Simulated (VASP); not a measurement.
A run of VASP 6.6.1:

Contents of INCAR:

```
SYSTEM = W
PREC = Accurate
ENCUT = 520
EDIFF = 1E-7
ISMEAR = 0
SIGMA = 0.15
LREAL = .FALSE.
LASPH = .TRUE.
NELM = 60
ALGO = Fast
ISIF = 2
LWAVE = .FALSE.
LCHARG = .FALSE.
GGA = PE
NBANDS = 13
```

KPOINTS

```
Automatic mesh
0
G
  22 22 22
  0 0 0
```

POSCAR

```
W
1.0
   -0.9763041750      1.7024158954      1.7024158954
    1.7024158954     -0.9763041750      1.7024158954
    1.7024158954      1.7024158954     -0.9763041750
W
1
Direct
    0.0000000000      0.0000000000      0.0000000000
```

Potentials or basis: VASP PAW PBE potentials, release 64 (W_sv).

Run with:

```sh
$ cat potpaw_PBE.64/W_sv/POTCAR > POTCAR
$ mpirun -np 1 vasp_std > vasp.out
```

Hardware: 1 thread of Intel(R) Xeon(R) 6975P-C (Granite Rapids), on a shared host.

**Question.** How long does it take, and how much memory?

**Answer.** Run time: 72 s on 1 thread of Intel(R) Xeon(R) 6975P-C (Granite Rapids), with other jobs on the host, peak memory 0.31 GiB. Counts: scf iterations 14, k points 1024.
